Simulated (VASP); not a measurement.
Wanted: the native input for a VASP 6.6.1 run.

| Quantity | Value |
| --- | --- |
| Task | single point |
| Functional | PBE |
| Potentials or basis | VASP PAW PBE potentials, release 64 (Ti_sv) |
| Cutoff | 520 eV |
| k mesh | 20 × 20 × 20 |
| Occupations | gaussian, width 0.15 eV |
| Spin | collinear spin |
| Starting moments | [0.5] μB |
| Fixed moment | 0.5 μB |
| Dipole correction | no |
| Further INCAR settings | ALGO = Normal; EDIFF = 1e-06; NBANDS = 16 |

The structure of Ti lies in POSCAR:

```
Ti
1.0
    0.0000000000      2.0962897449      2.0962897449
    2.0962897449      0.0000000000      2.0962897449
    2.0962897449      2.0962897449      0.0000000000
Ti
1
Direct
    0.0000000000      0.0000000000      0.0000000000
```

This isn't the form of Ti at room conditions, which is hcp.

These files were run (other wordings do the same):

INCAR

```
SYSTEM = Ti
ALGO = Normal
EDIFF = 1E-6
ENCUT = 520
GGA = PE
ISIF = 2
ISMEAR = 0
ISPIN = 2
LASPH = .True.
LCHARG = .False.
LMAXMIX = 4
LORBIT = 11
LREAL = .False.
LWAVE = .False.
MAGMOM = 0.5
NBANDS = 16
NELM = 150
NUPDOWN = 0.5
PREC = Accurate
SIGMA = 0.15
```

KPOINTS

```
k-points
0
Gamma
  20 20 20
  0 0 0
```

Potentials or basis: VASP PAW PBE potentials, release 64 (Ti_sv).

Launch:

```bash
$ cat potpaw_PBE.64/Ti_sv/POTCAR > POTCAR
$ mpirun -np 1 vasp_std > vasp.out
```

Results of the run:

The pressure is -5.2 GPa and the net moment is 0.50 μB per cell. The site moments are Ti +0.33 μB. The valence electrons inside the program's atomic spheres are Ti 10.19.

Caveat: the cell stands under tension; the total moment is fixed, so each spin has its own Fermi level and the state may be an excited one.

Run time: 85 s on 1 thread of AMD EPYC 9R45 96-Core Processor (Zen 5), on a shared host, peak memory 0.2 GiB.
